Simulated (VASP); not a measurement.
# ZrS (Fm-3m) in VASP: notebook

ZrS is run at these levels: LDA; tasks: single point.

Program: VASP 6.6.1. These are calculated values, not measurements. Logs are shortened: lines on timing, memory, paths and dates and some standing lists are left out, and cuts for length are marked.

**1. The cell of the first run**

It takes space group Fm-3m (No. 225, cubic). Conventional cell: a = 4.975 Å, b = 4.975 Å, c = 4.975 Å, α = 90.00°, β = 90.00°, γ = 90.00°. Within 3.3 Å of Zr (site symmetry m-3m) lie 6 S at 2.49 Å. Within 3.3 Å of S (site symmetry m-3m) lie 6 Zr at 2.49 Å.

**2. Single point, LDA, collinear spin (15.40 Å³/atom)**

File INCAR:

```
  ALGO = Normal
  EDIFF = 1E-6
  ENCUT = 520
  GGA = CA
  ISIF = 2
  ISMEAR = 0
  ISPIN = 2
  LASPH = True
  LCHARG = False
  LMAXMIX = 4
  LORBIT = 11
  LREAL = False
  LWAVE = False
  MAGMOM = 0.5 0
  NBANDS = 20
  NELM = 150
  NUPDOWN = 0.5
  PREC = Accurate
  SIGMA = 0.15
```

File KPOINTS:

```
k-points
0
Gamma
  16 16 16
```

File POSCAR:

```
ZrS
1.0
    0.0000000000      2.4876726478      2.4876726478
    2.4876726478      0.0000000000      2.4876726478
    2.4876726478      2.4876726478      0.0000000000
Zr S
1 1
Direct
    0.0000000000      0.0000000000      0.0000000000
    0.5000000000      0.5000000000      0.5000000000
```

Potentials or basis: VASP PAW LDA potentials, release 64 (Zr_sv, S).

Started as:

```console
$ cat potpaw_LDA.64/Zr_sv/POTCAR potpaw_LDA.64/S/POTCAR > POTCAR
$ mpirun -np 1 vasp_std > vasp.out
```

OUTCAR:

```text
EDIFF = 1E-6
   ENCUT = 520
   GGA = CA
   ISIF = 2
   ISMEAR = 0
   ISPIN = 2
   LASPH = True
   LORBIT = 11
   LREAL = False
   NELM = 150
   NUPDOWN = 0.5
   PREC = Accurate

 ion  position               nearest neighbor table
   1  0.000  0.000  0.000-   2 2.49   2 2.49   2 2.49   2 2.49   2 2.49   2 2.49
   2  0.500  0.500  0.500-   1 2.49   1 2.49   1 2.49   1 2.49   1 2.49   1 2.49

  LATTYP: Found a face centered cubic cell.
 ALAT       =     4.9753452956

  Lattice vectors:

 A1 = (   0.0000000000,   2.4876726478,   2.4876726478)
 A2 = (   2.4876726478,   0.0000000000,   2.4876726478)
 A3 = (   2.4876726478,   2.4876726478,   0.0000000000)

Analysis of symmetry for initial positions (statically):
=====================================================================
 Subroutine PRICEL returns:
 Original cell was already a primitive cell.

 Routine SETGRP: Setting up the symmetry group for a
 face centered cubic supercell.

 Subroutine GETGRP returns: Found 48 space group operations
 (whereof 48 operations were pure point group operations)
 out of a pool of 48 trial point group operations.

The static configuration has the point symmetry O_h .

Analysis of symmetry for dynamics (positions and initial velocities):
=====================================================================
 Subroutine PRICEL returns:
 Original cell was already a primitive cell.

 Routine SETGRP: Setting up the symmetry group for a
 face centered cubic supercell.

 Subroutine GETGRP returns: Found 48 space group operations
 (whereof 48 operations were pure point group operations)
 out of a pool of 48 trial point group operations.

The dynamic configuration has the point symmetry O_h .

Analysis of structural, dynamic, and magnetic symmetry:
=====================================================================
 Subroutine PRICEL returns:
 Original cell was already a primitive cell.

 Routine SETGRP: Setting up the symmetry group for a
 face centered cubic supercell.

 Subroutine GETGRP returns: Found 48 space group operations
 (whereof 48 operations were pure point group operations)
 out of a pool of 48 trial point group operations.

The overall configuration has the point symmetry O_h .

 Subroutine INISYM returns: Found 48 space group operations
 (whereof 48 operations are pure point group operations),
 and found     1 'primitive' translations

----------------------------------------------------------------------------------------

                                     Primitive cell

  volume of cell :      30.7900

  direct lattice vectors                    reciprocal lattice vectors
     0.000000000  2.487672648  2.487672648    -0.200991075  0.200991075  0.200991075
     2.487672648  0.000000000  2.487672648     0.200991075 -0.200991075  0.200991075
     2.487672648  2.487672648  0.000000000     0.200991075  0.200991075 -0.200991075

  length of vectors
     3.518100397  3.518100397  3.518100397     0.348126754  0.348126754  0.348126754

  position of ions in fractional coordinates (direct lattice)
     0.000000000  0.000000000  0.000000000
     0.500000000  0.500000000  0.500000000

  ion indices of the primitive-cell ions
   primitive index   ion index
                 1           1
                 2           2

----------------------------------------------------------------------------------------

 KPOINTS: k-points

Automatic generation of k-mesh.
 Grid dimensions read from file:
 generate k-points for:   16   16   16

 Generating k-lattice:

  Cartesian coordinates                     Fractional coordinates (reciprocal lattice)
    -0.012561942  0.012561942  0.012561942     0.062500000  0.000000000  0.000000000
     0.012561942 -0.012561942  0.012561942     0.000000000  0.062500000  0.000000000
     0.012561942  0.012561942 -0.012561942     0.000000000  0.000000000  0.062500000

  Length of vectors
     0.021757922  0.021757922  0.021757922

  Shift w.r.t. Gamma in fractional coordinates (k-lattice)
     0.000000000  0.000000000  0.000000000

 Subroutine IBZKPT returns following result:
 ===========================================

 Found    145 irreducible k-points:

 Following reciprocal coordinates:
            Coordinates               Weight
  0.000000  0.000000  0.000000      1.000000
  0.062500  0.000000  0.000000      8.000000
  0.125000  0.000000  0.000000      8.000000
  0.187500  0.000000  0.000000      8.000000
  0.250000  0.000000  0.000000      8.000000
  0.312500  0.000000  0.000000      8.000000
[... 16 lines left out ...]
 -0.125000  0.062500  0.000000     24.000000
 -0.062500  0.062500  0.000000     12.000000
 [... further k-points ...]
   k-points           NKPTS =    145   k-points in BZ     NKDIM =    145   number of bands    NBANDS=     20
   number of dos      NEDOS =    301   number of ions     NIONS =      2
   total plane-waves  NPLWV =  21952
   dimension x,y,z NGX =    28 NGY =   28 NGZ =   28
   dimension x,y,z NGXF=    56 NGYF=   56 NGZF=   56
   ions per type =               1   1
   NGX,Y,Z   is equivalent  to a cutoff of  13.23, 13.23, 13.23 a.u.
   NGXF,Y,Z  is equivalent  to a cutoff of  26.46, 26.46, 26.46 a.u.
 SYSTEM =  unknown system
   PREC   = accura    normal or accurate (medium, high low for compatibility)
   ISTART =      0    job   : 0-new  1-cont  2-samecut
   ICHARG =      2    charge: 1-file 2-atom 10-const
   ISPIN  =      2    spin polarized calculation?
   LNONCOLLINEAR =      F non collinear calculations
   LSORBIT =      F    spin-orbit coupling
   LASPH  =      T    aspherical Exc in radial PAW
   ENCUT  =  520.0 eV  38.22 Ry    6.18 a.u.   6.54  6.54  6.54*2*pi/ulx,y,z
   NELM   =    150;   NELMIN=  2; NELMDL= -5     # of ELM steps
   EDIFF  = 0.1E-05   stopping-criterion for ELM
   LREAL  =      F    real-space projection
   EDIFFG = 0.1E-04   stopping-criterion for IOM
   NSW    =      0    number of steps for IOM
   IBRION =     -1    ionic relax: 0-MD 1-quasi-New 2-CG
   NFREE  =      0    steps in history (QN), initial steepest desc. (CG)
   ISIF   =      2    stress and relaxation
   ISYM   =      2    0-nonsym 1-usesym 2-fastsym
   POTIM  = 0.5000    time-step for ionic-motion
   TEBEG  =    0.0;   TEEND  =   0.0 temperature during run
   PSTRESS=    0.0 pullay stress
   NELECT =      18.0000    total number of electrons
   NUPDOWN=       0.5000    fix difference up-down
   EMIN   =  10.00;   EMAX   =-10.00  energy-range for DOS
   EFERMI =   0.00;   METHOD = LEGACY
   ISMEAR =     0;   SIGMA  =   0.15  broadening in eV -4-tet -1-fermi 0-gaus
   EFERMI_NEDOS =   21; number of points for ismear=-14 and -15
   IALGO  =     38    algorithm
   IMIX   =      4    mixing-type and parameters
     AMIX     =   0.40;   BMIX     =  1.00
     AMIX_MAG =   1.60;   BMIX_MAG =  1.00
  volume/ion in A,a.u.               =      15.40       103.89
  Fermi-wavevector in a.u.,A,eV,Ry     =   1.368871  2.586791 25.494693  1.873807
  Thomas-Fermi vector in A             =   2.494796
   LORBIT       =     11    0 simple, 1 ext, 2 COOP (PROOUT), +10 PAW based schemes
   GGA     = CA    functional components
   LHFCALC =     F    Hartree Fock is set to
   AEXX    =    0.0000 exact exchange contribution
   IVDW    =     0    specifies the selected vdW correction
   LEPSILON=     F    determine dielectric tensor
   LRPA    =     F    only Hartree local field effects (RPA)
 spin polarized calculation
 Gauss-broadening in eV      SIGMA  =   0.15
  energy-cutoff  :      520.00
  volume of cell :       30.79
 maximum number of plane-waves:       869
 NGX is ok and might be reduce to    28

 number of electron      18.0000000 magnetization       0.5000000

 Free energy of the ion-electron system (eV)
  ---------------------------------------------------
  ext. energy  EPLUGINS =         0.00000000
  ---------------------------------------------------
  free energy    TOTEN  =       -16.91084615 eV

  energy without entropy =      -16.89695039  energy(sigma->0) =      -16.90389827

 E-fermi :  12.2299     XC(G=0): -12.3126

 val. band max:       12.9450069298   @ k =   0.3125   0.0625   0.0000
 cond. band min:      12.2356347210   @ k =  -0.3750   0.3750   0.1875
 fundamental gap:     -0.7093722088
 Fermi energy:        12.9548482282

 spin component 1

 k-point     1 :       0.0000    0.0000    0.0000
  band No.  band energies     occupation
      1     -36.7576      1.00000
      2     -14.8867      1.00000
      3     -14.8867      1.00000
      4     -14.8867      1.00000
      5      -3.8802      1.00000
      6       9.1136      1.00000
[... 12 lines left out ...]
     19      31.4991      0.00000
     20      31.4991      0.00000
[... 507 lines left out ...]
 k-point    24 :      -0.0625    0.0625    0.0000
  band No.  band energies     occupation
      1     -36.7516      1.00000
      2     -14.9542      1.00000
      3     -14.9027      1.00000
      4     -14.8877      1.00000
      5      -3.6926      1.00000
      6       8.1104      1.00000
[... 12 lines left out ...]
     19      29.2481      0.00000
     20      30.6038      0.00000

 [... further k-points ...]

 spin component 2

 k-point     1 :       0.0000    0.0000    0.0000
  band No.  band energies     occupation
      1     -36.5993      1.00000
      2     -14.7081      1.00000
      3     -14.7081      1.00000
      4     -14.7081      1.00000
      5      -3.7631      1.00000
      6       9.2228      1.00000
[... 12 lines left out ...]
     19      31.6989      0.00000
     20      31.6989      0.00000
[... 507 lines left out ...]
 k-point    24 :      -0.0625    0.0625    0.0000
  band No.  band energies     occupation
      1     -36.5933      1.00000
      2     -14.7755      1.00000
      3     -14.7239      1.00000
      4     -14.7090      1.00000
      5      -3.5763      1.00000
      6       8.2373      1.00000
[... 12 lines left out ...]
     19      29.4124      0.00000
     20      30.7620      0.00000

 [... further k-points ...]

------------------------ aborting loop because EDIFF is reached ----------------------------------------

  FORCE on cell =-STRESS in cart. coord.  units (eV):
  Direction    XX          YY          ZZ          XY          YZ          ZX
  --------------------------------------------------------------------------------------
  -------------------------------------------------------------------------------------
  Total        3.6828948      3.6828948      3.6828948      0.0000000      0.0000000      0.0000000
  in kB      191.6417865    191.6417865    191.6417865      0.0000000      0.0000000      0.0000000
  external PRESSURE =     191.6417865 kB  Pullay stress =       0.0000000 kB

 VOLUME and BASIS-vectors are now :
 -----------------------------------------------------------------------------
  energy-cutoff  :      520.00
  volume of cell :       30.79
      direct lattice vectors                 reciprocal lattice vectors
     0.000000000  2.487672648  2.487672648    -0.200991075  0.200991075  0.200991075
     2.487672648  0.000000000  2.487672648     0.200991075 -0.200991075  0.200991075
     2.487672648  2.487672648  0.000000000     0.200991075  0.200991075 -0.200991075

 POSITION                                       TOTAL-FORCE (eV/Angst)
 -----------------------------------------------------------------------------------
      0.00000      0.00000      0.00000        -0.000000      0.000000      0.000000
      2.48767      2.48767      2.48767         0.000000     -0.000000     -0.000000
 -----------------------------------------------------------------------------------
    total drift:                                0.000000      0.000000      0.000000

  FREE ENERGIE OF THE ION-ELECTRON SYSTEM (eV)
  ---------------------------------------------------
  free  energy   TOTEN  =       -16.9108461487 eV

  energy  without entropy=      -16.8969503933  energy(sigma->0) =      -16.90389827

 total charge

# of ion       s       p       d       tot
------------------------------------------
    1        2.153   5.998   1.927  10.079
    2        1.316   2.534   0.000   3.850
--------------------------------------------------
tot          3.469   8.532   1.927  13.928

 magnetization (x)

# of ion       s       p       d       tot
------------------------------------------
    1        0.004   0.002   0.277   0.284
    2        0.002   0.026   0.000   0.029
--------------------------------------------------
tot          0.007   0.029   0.277   0.313
```

It took 3.5 min on 1 thread of Intel Xeon 6975P-C (Granite Rapids), shared host; peak memory 0.25 GiB.

What came out:

```yaml
Free_energy: -16.9108 eV
Pressure: 19.2 GPa
Net_moment: 0.50 μB per cell
Site_moments: Zr +0.28; S +0.03 μB
Valence_electrons_inside_the_program's_atomic_spheres: Zr 10.08; S 3.85
```

Caveat: the cell stands under pressure; the total moment is fixed, so each spin has its own Fermi level and the state may be an excited one.

**3. Single point, LDA, collinear spin (15.40 Å³/atom)**

File INCAR:

```
  PREC = Accurate
  ENCUT = 520
  EDIFF = 1E-6
  ISMEAR = 0
  SIGMA = 0.15
  LREAL = False
  LASPH = True
  NELM = 150
  ALGO = Normal
  ISIF = 2
  LWAVE = False
  LCHARG = False
  ISPIN = 2
  MAGMOM = 0.3 0
  LORBIT = 11
  NUPDOWN = 0.3
  LMAXMIX = 4
  NBANDS = 20
```

File KPOINTS:

```
regular mesh
0
Gamma
  16 16 16
```

POSCAR is that of step 2.

Potentials or basis: VASP PAW LDA potentials, release 64 (Zr_sv, S).

Started as:

```console
$ cat potpaw_LDA.64/Zr_sv/POTCAR potpaw_LDA.64/S/POTCAR > POTCAR
$ mpirun -np 1 vasp_std > vasp.out
```

Run time: 3 min. Hardware: 1 thread of Intel Xeon 6975P-C (Granite Rapids), shared host; peak memory 0.25 GiB.

It converged, with:

* Free energy: -16.9703 eV
* Pressure: 18.6 GPa
* Net moment: 0.30 μB per cell
* Site moments: Zr +0.17; S +0.02 μB
* Valence electrons inside the program's atomic spheres: Zr 10.08; S 3.85

Caveat: the cell stands under pressure; the total moment is fixed, so each spin has its own Fermi level and the state may be an excited one.

**4. Single point, LDA, collinear spin (16.92 Å³/atom)**

This run uses another cell than the first one, of 16.92 Å³/atom.

File INCAR:

```
SYSTEM = ZrS
ALGO = Normal
EDIFF = 1E-7
ENCUT = 520
ISIF = 2
ISMEAR = 0
ISPIN = 2
LASPH = .TRUE.
LCHARG = .FALSE.
LMAXMIX = 4
LORBIT = 11
LREAL = .FALSE.
LWAVE = .FALSE.
MAGMOM = 0.8 0
NBANDS = 20
NELM = 150
NUPDOWN = 0.8
PREC = Accurate
SIGMA = 0.15
```

File KPOINTS:

```
k-points
0
G
  16 16 16
  0 0 0
```

File POSCAR:

```
ZrS
1.0
    0.0000000000      2.5671447275      2.5671447275
    2.5671447275      0.0000000000      2.5671447275
    2.5671447275      2.5671447275      0.0000000000
Zr S
1 1
Direct
    0.0000000000      0.0000000000      0.0000000000
    0.5000000000      0.5000000000      0.5000000000
```

Started as:

```console
$ cat potpaw_LDA.64/Zr_sv/POTCAR potpaw_LDA.64/S/POTCAR > POTCAR
$ mpirun -np 1 vasp_std > vasp.out
```

Run time: 83 s. Hardware: 1 thread of AMD EPYC 9R45 (Zen 5), shared host; peak memory 0.23 GiB.

The run converged. Its results:

```
Free energy                                           : -16.9694 eV
Pressure                                              : 1.9 GPa
Net moment                                            : 0.80 μB per cell
Site moments                                          : Zr +0.46; S +0.04 μB
Valence electrons inside the program's atomic spheres : Zr 9.93; S 3.79
```

Caveat: the total moment is fixed, so each spin has its own Fermi level and the state may be an excited one.

**5. Single point, LDA, collinear spin (16.92 Å³/atom)**

This run uses another cell than the first one, of 16.92 Å³/atom.

File INCAR:

```
  PREC = Accurate
  ENCUT = 520
  EDIFF = 1E-7
  ISMEAR = 0
  SIGMA = 0.15
  LREAL = False
  LASPH = True
  NELM = 150
  ALGO = Normal
  ISIF = 2
  LWAVE = False
  LCHARG = False
  ISPIN = 2
  MAGMOM = 1 0
  LORBIT = 11
  NUPDOWN = 1.0
  LMAXMIX = 4
  GGA = CA
  NBANDS = 20
```

File KPOINTS:

```
Automatic mesh
0
Gamma
  16 16 16
```

POSCAR is that of step 4.

Started as:

```console
$ cat potpaw_LDA.64/Zr_sv/POTCAR potpaw_LDA.64/S/POTCAR > POTCAR
$ mpirun -np 1 vasp_std > vasp.out
```

It took 83 s on 1 thread of AMD EPYC 9R45 (Zen 5), shared host; peak memory 0.23 GiB.

The run converged. Its results:

```
Free energy                                           : -16.8542 eV
Pressure                                              : 2.9 GPa
Net moment                                            : 1.00 μB per cell
Site moments                                          : Zr +0.57; S +0.05 μB
Valence electrons inside the program's atomic spheres : Zr 9.94; S 3.79
```

Caveat: the total moment is fixed, so each spin has its own Fermi level and the state may be an excited one.

**6. Summary**

```csv
fixed moment (μB),cell,pressure (GPa),moment (μB)
0.5,"a = 3.518 Å, angles 60.0°, 2 atoms",19.2,0.50
0.3,"a = 3.518 Å, angles 60.0°, 2 atoms",18.6,0.30
0.8,"a = 3.630 Å, angles 60.0°, 2 atoms",1.9,0.80
1.0,"a = 3.630 Å, angles 60.0°, 2 atoms",2.9,1.00
```

Alike in all rows: task single point; level LDA; potentials or basis VASP PAW LDA potentials, release 64 (Zr_sv, S); spin collinear; k mesh 16 × 16 × 16; cutoff (eV) 520; smearing gaussian 0.15 eV.

Caveats: the total moment is fixed, so each spin has its own Fermi level and the state may be an excited one; the cell stands under pressure (at least some runs).

Absolute energies hang on the potentials; compare differences alone.
